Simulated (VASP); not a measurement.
# Al3GaN4: single point with r2SCAN+rVV10

Crystal: Al3GaN4.

```
Al Ga N
1.0
     2.88479    0.00000    0.00000
     0.00000    2.88479    0.00000
     0.00000    0.00000    8.17236
Al Ga N
3 1 4
Direct
  0.50000 0.50000 0.74630
  0.00000 0.00000 0.50000
  0.50000 0.50000 0.25370
  0.00000 0.00000 0.00000
  0.00000 0.00000 0.25550
  0.50000 0.50000 0.00000
  0.00000 0.00000 0.74450
  0.50000 0.50000 0.50000
```

```
Program             : VASP 6.6.1
Task                : single point
Functional          : r2SCAN
Dispersion          : rVV10
Potentials or basis : VASP PAW PBE potentials, release 64 (Al, Ga_d, N)
Cutoff              : 520 eV
k mesh              : 10 × 10 × 4
Occupations         : fermi-dirac, width 0.03 eV
Spin                : no spin polarisation
```

| Item | Value |
| --- | --- |
| Pressure | -0.1 GPa |
| Largest force | 0.040 eV/Å |
| Band gap on the k mesh | 3.18 eV (least direct gap 3.84 eV) |

Forces in eV/Å, atoms in the order of the input:
```
Al   0.000  0.000 -0.012
Al   0.000  0.000  0.000
Al   0.000  0.000  0.012
Ga   0.000  0.000  0.000
N    0.000  0.000  0.040
N    0.000  0.000  0.000
N    0.000  0.000 -0.040
N    0.000  0.000  0.000
```

Levels at points of the mesh, in eV from the valence-band top:
```tsv
k point	band 18	band 19	band 20	band 21	band 22	band 23	band 24	band 25
(0.00, 0.00, 0.00)	-1.58	-0.07	-0.05	-0.05	3.78	5.82	6.36	7.93
(0.50, 0.00, 0.00)	-1.09	-1.06	-0.52	0.00	6.48	6.57	8.73	8.80
(0.50, 0.50, 0.00)	-2.95	-2.91	-2.91	-2.86	3.18	5.16	6.64	6.64
(0.00, 0.00, 0.50)	-0.79	-0.79	-0.40	-0.40	4.23	6.20	6.51	7.03
(0.50, 0.00, 0.50)	-1.16	-1.09	-1.09	0.00	7.36	7.67	7.95	8.07
(0.50, 0.50, 0.50)	-3.67	-3.53	-3.43	-3.41	3.98	6.54	6.69	6.90
```

Run time: 13 min on 1 thread of AMD EPYC 7R43 64-Core Processor (Zen 3), on a shared host, peak memory 0.38 GiB.

Caveat: the PAW data sets were made with another functional, which shifts forces and pressure a little. A k mesh can miss the band edges.
